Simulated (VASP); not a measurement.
# Ga15N15F (a cell with a defect) in VASP: a series of runs

Aim: see how the results for Ga15N15F (a cell with a defect) move with the level of theory and the settings. Levels: r2SCAN, PBE. Tasks: single point.

Everything below comes from runs of VASP 6.6.1. Logs are shortened: lines on timing, memory, paths and dates and some standing lists are left out, and cuts for length are marked.

## Step 1: The cell of the first run

The cell holds a defect, 31 atoms: a = 6.437 Å, b = 6.437 Å, c = 10.487 Å, α = 90.00°, β = 90.00°, γ = 120.00°.

## Step 2: Single point, r2SCAN

The input, POSCAR:

```
Ga15N15F
1.0
    6.4372426918      0.0000000000      0.0000000000
   -3.2186213459      5.5748157015      0.0000000000
    0.0000000000      0.0000000000     10.4870679887
Ga F N
15 1 15
Direct
    0.3410043142      0.1691273330      0.2340932624
    0.1335078328      0.3451118245      0.5046336689
    0.3463522689      0.1725101047      0.7454782177
    0.1668426546      0.3355001201      0.9989632889
    0.3394479289      0.6682542898      0.2508396823
    0.1400203726      0.7974691106      0.5047245179
    0.3403331991      0.6688054128      0.7492189470
    0.1670338388      0.8352696783      0.9985535509
    0.8355087290      0.1655745789      0.2558421344
    0.8300824380      0.1685787470      0.7479199627
    0.6706303639      0.3377945498      0.9956035519
    0.8361690709      0.6679407999      0.2561570193
    0.6766596248      0.8397606167      0.4997802251
    0.8307153159      0.6592756159      0.7475436474
    0.6694066051      0.8367910356      1.0010374206
    0.3270892329      0.1650662165      0.4278876180
    0.1709395329      0.3357236566      0.1889832006
    0.3328848104      0.1684756512      0.9404633538
    0.1689844484      0.3335133010      0.6885998874
    0.3381268716      0.6694009819      0.4394328618
    0.1708379281      0.8329900141      0.1886303353
    0.3353277162      0.6690142216      0.9383596215
    0.1702025887      0.8350797925      0.6897270642
    0.8336395291      0.1604455536      0.4357045446
    0.6743570352      0.3370757217      0.1872538932
    0.8364855454      0.1676321925      0.9403721998
    0.6712489523      0.3345591185      0.6996641909
    0.8424909610      0.6866883688      0.4348989449
    0.6687148602      0.8337605233      0.1879194077
    0.8365949474      0.6726959353      0.9403124810
    0.6710445366      0.8347419772      0.6898717736
```

The input, INCAR.step1:

```
PREC = Accurate
ENCUT = 520
ISMEAR = -1
SIGMA = 0.01
LREAL = Auto
LASPH = True
NELM = 80
NBANDS = 160
NELECT = 278.0
GGA = PE
ALGO = Normal
EDIFF = 1E-4
LWAVE = True
LCHARG = False
```

The input, INCAR.step2:

```
PREC = Accurate
ENCUT = 520
EDIFF = 1E-6
ISMEAR = -1
SIGMA = 0.01
LREAL = Auto
LASPH = True
NELM = 80
ALGO = Normal
ISIF = 2
LWAVE = False
LCHARG = False
METAGGA = R2SCAN
LMIXTAU = True
NBANDS = 160
NELECT = 278.0
ISTART = 1
```

The input, KPOINTS:

```
Automatic mesh
0
Gamma
  1 1 1
  0.25 0.25 0.25
```

Potentials or basis: VASP PAW PBE potentials, release 64 (Ga_d, F, N).

On the command line:

```
> cat potpaw_PBE.64/Ga_d/POTCAR potpaw_PBE.64/F/POTCAR potpaw_PBE.64/N/POTCAR > POTCAR
> cp INCAR.step1 INCAR
> mpirun -np 1 vasp_std > vasp.out
> cp INCAR.step2 INCAR
> mpirun -np 1 vasp_std > vasp.out
```

OUTCAR:

```text
PREC = Accurate
   ENCUT = 520
   EDIFF = 1E-6
   ISMEAR = -1
   LREAL = Auto
   LASPH = True
   NELM = 80
   ISIF = 2
   METAGGA = R2SCAN
   NELECT = 278.0
   ISTART = 1

 ion  position               nearest neighbor table
   1  0.341  0.169  0.234-  25 1.92  21 1.93  17 1.94  16 2.03
   2  0.134  0.345  0.505-  24 1.83  19 1.95  20 1.95  16 2.23   6 2.89
   3  0.346  0.173  0.745-  27 1.87  23 1.97  19 1.98  18 2.05
   4  0.167  0.336  0.999-  26 1.94  18 1.96  22 1.96  17 1.99
   5  0.339  0.668  0.251-  29 1.95  17 1.96  21 1.97  20 1.98
   6  0.140  0.797  0.505-  28 1.83  23 1.95  20 1.96  16 2.20   2 2.89
   7  0.340  0.669  0.749-  31 1.95  19 1.97  23 1.98  22 1.98
   8  0.167  0.835  0.999-  30 1.94  18 1.95  22 1.97  21 1.99
   9  0.836  0.166  0.256-  24 1.89  29 1.98  25 1.99  17 2.00
  10  0.830  0.169  0.748-  27 1.88  31 1.96  19 1.99  26 2.02
  11  0.671  0.338  0.996-  30 1.96  26 1.96  18 1.97  25 2.01
  12  0.836  0.668  0.256-  28 1.88  25 1.98  29 1.99  21 2.00
  13  0.677  0.840  0.500-  28 1.90  24 1.91  20 1.99  31 1.99
  14  0.831  0.659  0.748-  27 1.88  31 1.96  23 1.99  30 2.02
  15  0.669  0.837  0.001-  26 1.95  30 1.95  29 1.96  22 1.98
  16  0.327  0.165  0.428-   1 2.03   6 2.20   2 2.23
  17  0.171  0.336  0.189-   1 1.94   5 1.96   4 1.99   9 2.00
  18  0.333  0.168  0.940-   8 1.95   4 1.96  11 1.97   3 2.05
  19  0.169  0.334  0.689-   2 1.95   7 1.97   3 1.98  10 1.99
  20  0.338  0.669  0.439-   2 1.95   6 1.96   5 1.98  13 1.99
  21  0.171  0.833  0.189-   1 1.93   5 1.97   8 1.99  12 2.00
  22  0.335  0.669  0.938-   4 1.96   8 1.97  15 1.98   7 1.98
  23  0.170  0.835  0.690-   6 1.95   3 1.97   7 1.98  14 1.99
  24  0.834  0.160  0.436-   2 1.83   9 1.89  13 1.91
  25  0.674  0.337  0.187-   1 1.92  12 1.98   9 1.99  11 2.01
  26  0.836  0.168  0.940-   4 1.94  15 1.95  11 1.96  10 2.02
  27  0.671  0.335  0.700-   3 1.87  14 1.88  10 1.88
  28  0.842  0.687  0.435-   6 1.83  12 1.88  13 1.90
  29  0.669  0.834  0.188-   5 1.95  15 1.96   9 1.98  12 1.99
  30  0.837  0.673  0.940-   8 1.94  15 1.95  11 1.96  14 2.02
  31  0.671  0.835  0.690-   7 1.95  10 1.96  14 1.96  13 1.99

  LATTYP: Found a hexagonal cell.
 ALAT       =     6.4372426918
 C/A-ratio  =     1.6291242215

  Lattice vectors:

 A1 = (   6.4372426918,   0.0000000000,   0.0000000000)
 A2 = (  -3.2186213459,   5.5748157015,   0.0000000000)
 A3 = (   0.0000000000,   0.0000000000,  10.4870679887)

Analysis of symmetry for initial positions (statically):
=====================================================================
 Subroutine PRICEL returns:
 Original cell was already a primitive cell.

 Routine SETGRP: Setting up the symmetry group for a
 hexagonal supercell.

 Subroutine GETGRP returns: Found  1 space group operations
 (whereof  1 operations were pure point group operations)
 out of a pool of 24 trial point group operations.

The static configuration has the point symmetry C_1 .

Analysis of symmetry for dynamics (positions and initial velocities):
=====================================================================
 Subroutine PRICEL returns:
 Original cell was already a primitive cell.

 Routine SETGRP: Setting up the symmetry group for a
 hexagonal supercell.

 Subroutine GETGRP returns: Found  1 space group operations
 (whereof  1 operations were pure point group operations)
 out of a pool of 24 trial point group operations.

The dynamic configuration has the point symmetry C_1 .

 Subroutine INISYM returns: Found  1 space group operations
 (whereof  1 operations are pure point group operations),
 and found     1 'primitive' translations

----------------------------------------------------------------------------------------

                                     Primitive cell

  volume of cell :     376.3436

  direct lattice vectors                    reciprocal lattice vectors
     6.437242692  0.000000000  0.000000000     0.155346015  0.089689064  0.000000000
    -3.218621346  5.574815702  0.000000000     0.000000000  0.179378127  0.000000000
     0.000000000  0.000000000 10.487067989     0.000000000  0.000000000  0.095355537

  length of vectors
     6.437242692  6.437242692 10.487067989     0.179378127  0.179378127  0.095355537

  position of ions in fractional coordinates (direct lattice)
     0.341004314  0.169127333  0.234093262
     0.133507833  0.345111825  0.504633669
     0.346352269  0.172510105  0.745478218
     0.166842655  0.335500120  0.998963289
     0.339447929  0.668254290  0.250839682
     0.140020373  0.797469111  0.504724518
[... 23 lines left out ...]
     0.836594947  0.672695935  0.940312481
     0.671044537  0.834741977  0.689871774

  ion indices of the primitive-cell ions
   primitive index   ion index
                 1           1
                 2           2
                 3           3
                 4           4
                 5           5
                 6           6
[... 23 lines left out ...]
                30          30
                31          31

----------------------------------------------------------------------------------------

 KPOINTS: Automatic mesh

Automatic generation of k-mesh.
 Grid dimensions read from file:
 generate k-points for:    1    1    1

 Generating k-lattice:

  Cartesian coordinates                     Fractional coordinates (reciprocal lattice)
     0.155346015  0.089689064  0.000000000     1.000000000 -0.000000000  0.000000000
     0.000000000  0.179378127  0.000000000     0.000000000  1.000000000  0.000000000
     0.000000000  0.000000000  0.095355537     0.000000000  0.000000000  1.000000000

  Length of vectors
     0.179378127  0.179378127  0.095355537

  Shift w.r.t. Gamma in fractional coordinates (k-lattice)
     0.250000000  0.250000000  0.250000000

 Subroutine IBZKPT returns following result:
 ===========================================

 Found      6 irreducible k-points:

 Following reciprocal coordinates:
            Coordinates               Weight
  0.250000  0.250000  0.250000      2.000000
 -0.250000  0.500000  0.250000      2.000000
  0.500000  0.250000  0.250000      2.000000
 -0.250000 -0.250000  0.250000      2.000000
  0.250000  0.500000  0.250000      2.000000
  0.500000 -0.250000  0.250000      2.000000
   k-points           NKPTS =      6   k-points in BZ     NKDIM =      6   number of bands    NBANDS=    160
   number of dos      NEDOS =    301   number of ions     NIONS =     31
   total plane-waves  NPLWV = 184320
   dimension x,y,z NGX =    48 NGY =   48 NGZ =   80
   dimension x,y,z NGXF=    96 NGYF=   96 NGZF=  160
   ions per type =              15   1  15
   NGX,Y,Z   is equivalent  to a cutoff of  12.40, 12.40, 12.68 a.u.
   NGXF,Y,Z  is equivalent  to a cutoff of  24.79, 24.79, 25.36 a.u.
 SYSTEM =  unknown system
   PREC   = accura    normal or accurate (medium, high low for compatibility)
   ISTART =      1    job   : 0-new  1-cont  2-samecut
   ICHARG =      0    charge: 1-file 2-atom 10-const
   ISPIN  =      1    spin polarized calculation?
   LNONCOLLINEAR =      F non collinear calculations
   LSORBIT =      F    spin-orbit coupling
   LASPH  =      T    aspherical Exc in radial PAW
   ENCUT  =  520.0 eV  38.22 Ry    6.18 a.u.  11.97 11.97 19.50*2*pi/ulx,y,z
   NELM   =     80;   NELMIN=  2; NELMDL=  0     # of ELM steps
   EDIFF  = 0.1E-05   stopping-criterion for ELM
   LREAL  =      T    real-space projection
   EDIFFG = 0.1E-04   stopping-criterion for IOM
   NSW    =      0    number of steps for IOM
   IBRION =     -1    ionic relax: 0-MD 1-quasi-New 2-CG
   NFREE  =      0    steps in history (QN), initial steepest desc. (CG)
   ISIF   =      2    stress and relaxation
   ISYM   =      2    0-nonsym 1-usesym 2-fastsym
   POTIM  = 0.5000    time-step for ionic-motion
   TEBEG  =    0.0;   TEEND  =   0.0 temperature during run
   PSTRESS=    0.0 pullay stress
   NELECT =     278.0000    total number of electrons
   NUPDOWN=      -1.0000    fix difference up-down
   EMIN   =  10.00;   EMAX   =-10.00  energy-range for DOS
   EFERMI =   0.00;   METHOD = LEGACY
   ISMEAR =    -1;   SIGMA  =   0.01  broadening in eV -4-tet -1-fermi 0-gaus
   EFERMI_NEDOS =   21; number of points for ismear=-14 and -15
   IALGO  =     38    algorithm
   IMIX   =      4    mixing-type and parameters
     AMIX     =   0.40;   BMIX     =  1.00
     AMIX_MAG =   1.60;   BMIX_MAG =  1.00
  volume/ion in A,a.u.               =      12.14        81.93
  Fermi-wavevector in a.u.,A,eV,Ry     =   1.479886  2.796579 29.797611  2.190063
  Thomas-Fermi vector in A             =   2.593988
   LORBIT       =      0    0 simple, 1 ext, 2 COOP (PROOUT), +10 PAW based schemes
   METAGGA = R2SCAN    functional components
   LHFCALC =     F    Hartree Fock is set to
   AEXX    =    0.0000 exact exchange contribution
   IVDW    =     0    specifies the selected vdW correction
   LEPSILON=     F    determine dielectric tensor
   LRPA    =     F    only Hartree local field effects (RPA)
 non-spin polarized calculation
  energy-cutoff  :      520.00
  volume of cell :      376.34
 maximum number of plane-waves:     10144
   NGX = 23   NGY = 23   NGZ = 39

 number of electron     277.9999993 magnetization

 Free energy of the ion-electron system (eV)
  ---------------------------------------------------
  ext. energy  EPLUGINS =         0.00000000
  ---------------------------------------------------
  free energy    TOTEN  =      -329.21719927 eV

  energy without entropy =     -329.21719927  energy(sigma->0) =     -329.21719927

 E-fermi :   5.2182     XC(G=0): -12.1865

 val. band max:        4.9538274034   @ k =   0.5000   0.2500   0.2500
 cond. band min:       8.2430794820   @ k =   0.5000  -0.2500   0.2500
 fundamental gap:      3.2892520786
 Fermi energy:         5.2182321157

 k-point     1 :       0.2500    0.2500    0.2500
  band No.  band energies     occupation
      1     -20.9559      2.00000
      2     -12.1037      2.00000
      3     -11.9036      2.00000
      4     -11.8122      2.00000
      5     -11.7822      2.00000
      6     -11.7237      2.00000
[... 913 lines left out ...]
    150      10.6456      0.00000
    151      10.7991      0.00000
 [bands above 151 left out]

------------------------ aborting loop because EDIFF is reached ----------------------------------------

  FORCE on cell =-STRESS in cart. coord.  units (eV):
  Direction    XX          YY          ZZ          XY          YZ          ZX
  --------------------------------------------------------------------------------------
  -------------------------------------------------------------------------------------
  Total       -4.3452787     -2.5334681      2.7741922     -1.4143638     -0.1372255     -0.4164249
  in kB      -18.4988079    -10.7855311     11.8103468     -6.0212578     -0.5841990     -1.7728126
  external PRESSURE =      -5.8246641 kB  Pullay stress =       0.0000000 kB

 VOLUME and BASIS-vectors are now :
 -----------------------------------------------------------------------------
  energy-cutoff  :      520.00
  volume of cell :      376.34
      direct lattice vectors                 reciprocal lattice vectors
     6.437242692  0.000000000  0.000000000     0.155346015  0.089689064  0.000000000
    -3.218621346  5.574815702  0.000000000     0.000000000  0.179378127  0.000000000
     0.000000000  0.000000000 10.487067989     0.000000000  0.000000000  0.095355537

 POSITION                                       TOTAL-FORCE (eV/Angst)
 -----------------------------------------------------------------------------------
      1.65077      0.94285      2.45495        -0.011139      0.016061      0.054424
     -0.25136      1.92393      5.29213        -0.012699     -0.015047      0.006276
      1.67431      0.96171      7.81788        -0.013768      0.070933     -0.019132
     -0.00584      1.87035     10.47620         0.058207     -0.039273     -0.000112
      0.03425      3.72539      2.63057        -0.058223      0.047022      0.014144
     -1.66541      4.44574      5.29308         0.021989     -0.074950      0.029158
[... 23 lines left out ...]
      3.22021      3.75016      9.86112         0.024455     -0.013781     -0.014720
      1.63296      4.65353      7.23473        -0.004002     -0.025883      0.069198
 -----------------------------------------------------------------------------------
    total drift:                                0.034777     -0.066243      0.076103

  FREE ENERGIE OF THE ION-ELECTRON SYSTEM (eV)
  ---------------------------------------------------
  free  energy   TOTEN  =      -329.2171992655 eV

  energy  without entropy=     -329.2171992655  energy(sigma->0) =     -329.21719927
```

Wall time 19 min (1 thread of Intel Xeon 6975P-C (Granite Rapids), shared host); peak memory 0.62 GiB.

What came out:

```yaml
Free_energy: -329.2172 eV
Largest_force: 0.352 eV/Å
```

Forces in eV/Å, atoms in the order of the input:
```
Ga  -0.011  0.016  0.054
Ga  -0.013 -0.015  0.006
Ga  -0.014  0.071 -0.019
Ga   0.058 -0.039  0.000
Ga  -0.058  0.047  0.014
Ga   0.022 -0.075  0.029
Ga  -0.027  0.035  0.021
Ga   0.055 -0.022 -0.002
Ga  -0.086  0.051  0.072
Ga  -0.067  0.037 -0.004
Ga   0.053 -0.050 -0.007
Ga  -0.054  0.030 -0.003
Ga   0.043  0.022  0.004
Ga  -0.086  0.002 -0.028
Ga   0.055 -0.030  0.016
F   -0.174 -0.106 -0.085
N    0.005  0.003  0.002
N    0.008 -0.023 -0.017
N    0.011  0.027 -0.002
N   -0.084  0.005 -0.015
N    0.041  0.052 -0.014
N   -0.013  0.000  0.000
N    0.023 -0.030 -0.142
N    0.332 -0.023 -0.115
N   -0.050 -0.057 -0.035
N    0.006  0.011  0.036
N   -0.045  0.001  0.220
N    0.051  0.112 -0.028
N    0.000 -0.013 -0.012
N    0.024 -0.014 -0.015
N   -0.004 -0.026  0.069
```

Caveat: the k points lie up to 0.56 Å⁻¹ apart; the cell carries a net charge on a neutralising background, which shifts energy and pressure; the cell is charged against a uniform background, so pressure and absolute levels hang on convention; the PAW data sets were made with another functional, which shifts forces and pressure a little.

## Step 3: Single point, r2SCAN

The input, POSCAR:

```
Ga15N15F
1.0
    6.4372426918      0.0000000000      0.0000000000
   -3.2186213459      5.5748157015      0.0000000000
    0.0000000000      0.0000000000     10.4870679887
Ga F N
15 1 15
Direct
    0.3382859515      0.1668202149      0.2312480426
    0.1456932991      0.3423865315      0.5073442882
    0.3449233858      0.1713366909      0.7477457431
    0.1666125936      0.3351356161      0.9980084130
    0.3356664378      0.6654741806      0.2476977431
    0.1510417234      0.8117418711      0.5069858309
    0.3356583219      0.6663166040      0.7534617805
    0.1669836827      0.8351662285      0.9978321710
    0.8343512601      0.1597631663      0.2489988339
    0.8352361013      0.1650886968      0.7496072741
    0.6716822403      0.3374985146      0.9976378183
    0.8350443815      0.6697639665      0.2490686078
    0.6487512990      0.8246842889      0.5091407716
    0.8359595239      0.6665964584      0.7501004423
    0.6654912831      0.8339194360      0.9984841484
    0.3250191563      0.1647778294      0.4341937260
    0.1689604014      0.3326855884      0.1887424926
    0.3361945207      0.1702573965      0.9398024439
    0.1706557778      0.3326888073      0.6891148424
    0.3263689800      0.6631175450      0.4380018377
    0.1686870235      0.8317727048      0.1891339820
    0.3321569000      0.6673555744      0.9394971751
    0.1717574673      0.8368962041      0.6896803697
    0.8443402662      0.1341005706      0.4330976216
    0.6742299023      0.3354709265      0.1915733450
    0.8343962067      0.1671723335      0.9393175189
    0.6767103368      0.3371794295      0.6984425097
    0.8499495611      0.7188307202      0.4321105104
    0.6648456046      0.8301403910      0.1858610350
    0.8352014570      0.6699736141      0.9398369183
    0.6661655242      0.8313229573      0.6928019251
```

The input, INCAR.step1:

```
SYSTEM = Ga15N15F
ALGO = Normal ; EDIFF = 1E-4
ENCUT = 520 ; GGA = PE
ISMEAR = -1 ; LASPH = .TRUE.
LCHARG = .FALSE. ; LREAL = Auto
LWAVE = .TRUE. ; NBANDS = 160
NELECT = 276.0 ; NELM = 60
PREC = Accurate ; SIGMA = 0.01
```

The input, INCAR.step2:

```
SYSTEM = Ga15N15F
ALGO = Normal ; EDIFF = 1E-6
ENCUT = 520 ; ISIF = 2
ISMEAR = -1 ; ISTART = 1
LASPH = .TRUE. ; LCHARG = .TRUE.
LELF = .TRUE. ; LMIXTAU = .TRUE.
LREAL = Auto ; LVHAR = .TRUE.
LWAVE = .FALSE. ; METAGGA = R2SCAN
NBANDS = 160 ; NELECT = 276.0
NELM = 60 ; PREC = Accurate
SIGMA = 0.01
```

KPOINTS is that of step 2.

Potentials or basis: VASP PAW PBE potentials, release 64 (Ga_d, F, N).

On the command line:

```
> cat potpaw_PBE.64/Ga_d/POTCAR potpaw_PBE.64/F/POTCAR potpaw_PBE.64/N/POTCAR > POTCAR
> cp INCAR.step1 INCAR
> mpirun -np 1 vasp_std > vasp.out
> cp INCAR.step2 INCAR
> mpirun -np 1 vasp_std > vasp.out
```

Run time: 19 min. Hardware: 1 thread of Intel Xeon 6975P-C (Granite Rapids), shared host; peak memory 0.62 GiB.

It converged, with:

| Item | Value |
| --- | --- |
| Free energy | -338.3941 eV |
| Largest force | 0.287 eV/Å |

Forces on the atoms (eV/Å):
```
Ga  -0.037  0.041  0.011
Ga   0.070 -0.046  0.024
Ga  -0.094  0.024  0.006
Ga   0.020 -0.029 -0.032
Ga  -0.048  0.030 -0.050
Ga   0.044 -0.037  0.012
Ga  -0.055  0.031 -0.002
Ga   0.095 -0.050 -0.002
Ga  -0.037  0.018 -0.024
Ga  -0.058  0.037  0.073
Ga   0.063 -0.053 -0.009
Ga  -0.105  0.060 -0.005
Ga   0.105 -0.001 -0.022
Ga  -0.079  0.074  0.002
Ga   0.048 -0.006 -0.001
F   -0.171 -0.141 -0.008
N   -0.023 -0.004  0.057
N    0.059 -0.055 -0.038
N    0.024  0.010 -0.009
N   -0.117  0.056  0.028
N    0.030  0.081 -0.052
N    0.001  0.001 -0.029
N    0.009 -0.022 -0.108
N    0.252 -0.136 -0.027
N   -0.043 -0.056 -0.015
N    0.023  0.012  0.047
N    0.036 -0.030  0.149
N   -0.012  0.174  0.042
N   -0.008  0.026  0.028
N    0.004 -0.013 -0.037
N    0.005  0.005 -0.008
```

Levels at points of the mesh, in eV from the Fermi level:
```tsv
k point	band 136	band 137	band 138	band 139	band 140	band 141
(0.25, 0.25, 0.25)	-0.73	-0.68	-0.14	0.21	4.08	4.99
```

Caveat: the k points lie up to 0.56 Å⁻¹ apart; the cell carries a net charge on a neutralising background, which shifts energy and pressure; the cell is charged against a uniform background, so pressure and absolute levels hang on convention; the PAW data sets were made with another functional, which shifts forces and pressure a little.

(Part 1 of 2 ends here.)
